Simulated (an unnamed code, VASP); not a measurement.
I: VASP beside the unnamed code

```
I
1.0
     3.80596    0.00000    0.00000
    -1.90298    3.29606    0.00000
     0.00000    0.00000    4.89343
I
2
Direct
  0.33333 0.66667 0.25000
  0.66667 0.33333 0.75000
```

Change from the starting cell: volume scaled by 0.92, LAPW.

Alike in both runs: task single point; functional LDA; k mesh 12 × 12 × 7; occupations fermi-dirac, width 0.08 eV; no spin polarisation.

|  | VASP | unnamed code |
| --- | --- | --- |
| version | VASP 6.6.1 | unnamed code |
| potentials or method | VASP PAW LDA potentials, release 64 (I), cutoff 520 eV | all-electron LAPW, scalar-relativistic |

```tsv
	VASP	unnamed code	unnamed code less VASP
pressure (GPa)	2.9	2.9	+0.01
```

LDA's correlation is that of Perdew and Zunger in VASP and of Perdew and Wang (1992) in the unnamed code. The unnamed code ran all-electron here, and VASP with PAW potentials.

Spin-orbit coupling is off throughout.

Run times:

- unnamed code: 15 s of wall time on 1 thread of an Arm Neoverse V2, started by `dft run input.yaml --threads 1 --pin off --max-ram 2048MiB --backend cpu --events-out ev --progress --plain --runs-dir out`.

Each run was timed once on a shared host, so it is rough. A run may also have computed things that aren't shown. The unnamed code was a development build.
